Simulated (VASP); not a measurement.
Input of a VASP 6.6.1 run:

Contents of INCAR:

```
SYSTEM = Rh
PREC = Accurate
ENCUT = 600
EDIFF = 1E-6
ISMEAR = 0
SIGMA = 0.1
LREAL = .False.
LASPH = .True.
NELM = 100
ALGO = Normal
ISIF = 3
LWAVE = .False.
LCHARG = .False.
GGA = PE
IBRION = 2
NSW = 90
EDIFFG = -0.04
```

Contents of KPOINTS:

```
regular mesh
0
Gamma
  4 4 4
  0 0 0
```

Contents of POSCAR:

```
Rh
1.0
    4.0011782873      0.0000000000      0.0000000000
    0.0000000000      4.0011782873      0.0000000000
    0.0000000000      0.0000000000      4.0011782873
Rh
4
Direct
    0.0300000000      0.0300000000      0.0300000000
    0.4700000000      0.9700000000      0.5300000000
    0.5300000000      0.4700000000      0.9700000000
    0.9700000000      0.5300000000      0.4700000000
```

Potentials or basis: VASP PAW PBE potentials, release 64 (Rh_pv).

Command:

```sh
$ cat potpaw_PBE.64/Rh_pv/POTCAR > POTCAR
$ mpirun -np 1 vasp_std > vasp.out
```

**Question.** What does it give for the band gap on the k mesh?

**Answer.** Zero (bands 30 and 31 overlap by 1.98 eV).

**Question.** What does it give for the relaxed cell?

**Answer.** a = 3.840 Å, b = 3.840 Å, c = 3.840 Å, α = 90.00°, β = 90.00°, γ = 90.00°.

Final structure:
```cif
data_structure
_symmetry_space_group_name_H-M 'P 1'
_symmetry_Int_Tables_number 1
_cell_length_a 3.8400
_cell_length_b 3.8400
_cell_length_c 3.8400
_cell_angle_alpha 90.000
_cell_angle_beta 90.000
_cell_angle_gamma 90.000
_cell_volume 56.62
loop_
_atom_site_label
_atom_site_type_symbol
_atom_site_fract_x
_atom_site_fract_y
_atom_site_fract_z
_atom_site_occupancy
Rh1 Rh 0.00044 0.00044 0.00044 1
Rh2 Rh 0.49956 0.99956 0.50044 1
Rh3 Rh 0.50044 0.49956 0.99956 1
Rh4 Rh 0.99956 0.50044 0.49956 1
```

Caveat: the k points lie up to 0.41 Å⁻¹ apart in the final cell, too coarse for converged energies and pressures of a metal.

The PBE cell relaxation behind this (4 atoms in its input) took 69 s (wall time) on one MPI rank of Intel Xeon 6975P-C (Granite Rapids). The host was shared, so the time is rough.
